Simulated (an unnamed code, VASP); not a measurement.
Two plane-wave programs on FeGe

INCAR

```
  PREC = Accurate
  ENCUT = 520
  EDIFF = 1E-7
  ISMEAR = -1
  SIGMA = 0.05
  LREAL = False
  LASPH = True
  NELM = 150
  ALGO = Normal
  ISIF = 2
  LWAVE = False
  LCHARG = True
  ISPIN = 2
  MAGMOM = 1.27 1.27 1.27 1.27 0 0 0 0
  LORBIT = 11
  LMAXMIX = 4
  GGA = PE
  LELF = True
  LVHAR = True
  NBANDS = 58
```

File KPOINTS:

```
regular mesh
0
Gamma
  8 8 8
```

The input POSCAR:

```
FeGe
1.0
    4.6626167344      0.0000000000      0.0000000000
    0.0000000000      4.6626167344      0.0000000000
    0.0000000000      0.0000000000      4.6626167344
Fe Ge
4 4
Direct
    0.1349101328      0.1349101328      0.1349101328
    0.3650898672      0.8650898672      0.6349101328
    0.6349101328      0.3650898672      0.8650898672
    0.8650898672      0.6349101328      0.3650898672
    0.8417623852      0.8417623852      0.8417623852
    0.6582376148      0.1582376148      0.3417623852
    0.3417623852      0.6582376148      0.1582376148
    0.1582376148      0.3417623852      0.6582376148
```

Input for the unnamed code:

```yaml
crystal:
  lattice:
    - [4.6626167221, 0.0, 0.0]
    - [0.0, 4.6626167221, 0.0]
    - [0.0, 0.0, 4.6626167221]
  atoms:
    - { symbol: Fe, position: [0.1349101329, 0.1349101329, 0.1349101329], spin: 1.27 }
    - { symbol: Fe, position: [0.3650898671, 0.8650898671, 0.6349101329], spin: 1.27 }
    - { symbol: Fe, position: [0.6349101329, 0.3650898671, 0.8650898671], spin: 1.27 }
    - { symbol: Fe, position: [0.8650898671, 0.6349101329, 0.3650898671], spin: 1.27 }
    - { symbol: Ge, position: [0.8417623853, 0.8417623853, 0.8417623853] }
    - { symbol: Ge, position: [0.6582376147, 0.1582376147, 0.3417623853] }
    - { symbol: Ge, position: [0.3417623853, 0.6582376147, 0.1582376147] }
    - { symbol: Ge, position: [0.1582376147, 0.3417623853, 0.6582376147] }
basis:
  ecutwfc: 420
  ecutrho_ratio: 4
kpoints:
  mp_grid: { grid: [8, 8, 8] }
hamiltonian:
  xc: pbe
scf:
  occupations: { method: fermi_dirac, width: 0.05 }
  lower_state_search: "off"
output:
  forces: true
  stress: true
  eigenvalues: true
  populations: true
  eigenstates:
    nscf_kmesh: { grid: [12, 12, 12] }
    top_band: c60
    magnetocrystalline_anisotropy: {}
magnetization:
  spin_polarized: true
checkpoint:
  read: start.run
  write: ck
  compress: false
  write_wavefunctions: false
  write_every: 100000
```

Alike in both runs: task single point; functional PBE; k mesh 8 × 8 × 8; occupations fermi-dirac, width 0.05 eV; collinear spin.

```csv
,VASP,unnamed code
version,VASP 6.6.1,unnamed code
potentials or method,"VASP PAW PBE potentials, release 64 (Fe, Ge_d)","scalar-relativistic, plane waves, PAW"
plane-wave cutoff (eV),520,420
valence electrons in the cell,88,120
```

|  | VASP | unnamed code | unnamed code less VASP |
| --- | --- | --- | --- |
| gap on the k mesh at the Fermi level (eV) | none | none | - |
| pressure (GPa) | 0.4 | 0.1 | -0.26 |
| rms of the force components (eV/Å) | 0.004 | 0.006 | +0.0018 |
| net moment per atom (μB) | 0.53 | 0.52 | 0.000 |
| size of the moment on the site where the two differ most (μB) | 0.08 | 0.05 | -0.026 |

Site moments also hang on the region over which each program counts them. Atom by atom the forces differ by 0.008 eV/Å (rms over components). A gap of «none» marks a metal or a gap that the smearing closes. VASP's potentials hold 88 valence electrons a cell and the unnamed code's 120, so a difference there can come from the potentials and not from the codes. The unnamed code's warnings: anisotropy in doubt.

Cost of the runs:

- unnamed code: 6.3 min of wall time on 4 threads of an Intel Xeon at 2.5 GHz (Skylake/Cascade Lake), started by `dft run input.yaml --threads 4 --pin off --max-ram 10240MiB --backend cpu --events-out ev --progress --plain --runs-dir out`.

Each time is that of a single run on a host shared with other jobs, which can slow it. A time includes anything else that the run computed. The unnamed code was a development build.
